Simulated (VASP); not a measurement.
The system is ZrS2, a slab with vacuum.

```
CELL_PARAMETERS angstrom
3.63275 0.00000 0.00000
-1.81638 3.14606 0.00000
0.00000 0.00000 18.00000
ATOMIC_POSITIONS crystal
Zr 0.00000 0.00000 0.50000
S 0.33333 0.66667 0.58045
S 0.66667 0.33333 0.41955
```

Base run:

```yaml
Program: VASP 6.6.1
Functional: PBEsol
Potentials_or_basis: VASP PAW PBE potentials, release 64 (Zr_sv, S)
Cutoff: 400 eV
k_mesh: 9 × 9 × 1
Occupations: fermi-dirac, width 0.05 eV
Spin: no spin polarisation
```

Its results: band gap on the k mesh 1.06 eV (least direct gap 1.63 eV); largest force 0.018 eV/Å.

The run is repeated on the same cell with these changes: functional from PBEsol to r2SCAN; cutoff from 400 eV to 440 eV; further incar settings from ALGO = Normal; EDIFF = 1e-06; NBANDS = 19; NELMDL = -8 to ALGO = Normal; EDIFF = 1e-06; NBANDS = 19. What comes out?

Band gap on the k mesh 1.46 eV (least direct gap 2.02 eV); largest force 0.180 eV/Å.

Caveats: there is no dipole correction, which matters where the two faces differ; the PAW data sets were made with another functional, which shifts forces and pressure a little.

A k mesh can miss the band edges.

Wall-clock times with 3 atoms in the input: PBEsol single point, 30 s; r2SCAN single point, 7.7 min. They ran on one MPI rank of Intel Xeon 8481C. Launch command: `mpirun -np 1 vasp_std > vasp.out`. Each time covers all that its run computed. The hosts were shared with other jobs, which can slow a run.
